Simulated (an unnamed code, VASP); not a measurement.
**Cu2H3: VASP beside the unnamed code**

File INCAR:

```
SYSTEM = Cu2H3
PREC = Accurate
ENCUT = 600
EDIFF = 1E-7
ISMEAR = 0
SIGMA = 0.1
LREAL = .FALSE.
LASPH = .TRUE.
NELM = 120
ALGO = Normal
ISIF = 3
LWAVE = .FALSE.
LCHARG = .FALSE.
GGA = PE
IBRION = 2
NSW = 90
EDIFFG = -0.04
GGA_COMPAT = .FALSE.
NELMIN = 4
```

Contents of KPOINTS:

```
regular mesh
0
G
  6 6 6
  0 0 0
```

The input POSCAR:

```
Cu2H3
1.0
    3.8535931800      0.0000000000      0.0000000000
   -1.9267965900      3.3373095900      0.0000000000
    0.0000000000      0.0000000000      3.4603044400
Cu H
2 3
Direct
    0.3333333300      0.6666666700      0.0000000000
    0.6666666700      0.3333333300      0.0000000000
    0.0000000000      0.0000000000      0.8397333000
    0.0000000000      0.0000000000      0.1602667000
    0.0000000000      0.0000000000      0.5000000000
```

Input for the unnamed code:

```yaml
crystal:
  lattice:
    - [3.85359318, 0.0, 0.0]
    - [-1.92679659, 3.33730959, 0.0]
    - [0.0, 0.0, 3.46030444]
  atoms:
    - { symbol: Cu, position: [0.33333333, 0.66666667, 0.0] }
    - { symbol: Cu, position: [0.66666667, 0.33333333, 0.0] }
    - { symbol: H, position: [0.0, 0.0, 0.8397333] }
    - { symbol: H, position: [0.0, 0.0, 0.1602667] }
    - { symbol: H, position: [0.0, 0.0, 0.5] }
basis:
  ecutwfc: 420
kpoints:
  mp_grid: { grid: [6, 6, 6] }
hamiltonian:
  xc: pbe
scf:
  occupations: { method: gaussian, width: 0.1 }
  lower_state_search: "off"
output:
  forces: true
  stress: true
  eigenvalues: true
relax:
  adjacent_minimum: "off"
  f_tol: 0.04
  max_steps: 70
  cell: { stress_tol: 0.4 }
```

Alike in both runs: task relaxation of cell and atoms; functional PBE; k mesh 6 × 6 × 6; occupations gaussian, width 0.1 eV; no spin polarisation.

```csv
,VASP,unnamed code
version,VASP 6.6.1,unnamed code
potentials or method,"VASP PAW PBE potentials, release 64 (Cu, H)","scalar-relativistic, plane waves, PAW"
plane-wave cutoff (eV),600,420
valence electrons in the cell,25,41
```

|  | VASP | unnamed code | unnamed code less VASP |
| --- | --- | --- | --- |
| gap on the k mesh at the Fermi level, each at its own relaxed structure (eV) | none | none | - |
| relaxed volume (Å³/atom) | 9.15 | 9.16 | +0.015 |
| relaxed length of the cell vector where the two differ most in proportion (Å) | 4.399 | 4.404 | +0.0051 |

A gap of «none» marks a metal or a gap that the smearing closes. VASP's potentials hold 25 valence electrons a cell and the unnamed code's 41, so a difference there can come from the potentials and not from the codes.

How long it took:

|  | VASP | unnamed code |
| --- | --- | --- |
| wall time | not given | 25 s |
| run on | 1 core | 1 thread |
| processor | Intel Xeon 8259CL | Arm Neoverse V2 |
| launch command | `mpirun -np 1 vasp_std > vasp.out` | `dft run input.yaml --threads 1 --pin off --max-ram 2048MiB --backend cpu --events-out ev --progress --plain --runs-dir out` |

Each time is that of a single run on a shared host, so it is rough. The unnamed code's time covers its whole relaxation, of 12 steps. The unnamed code was a development build. These times show the scale of the cost.
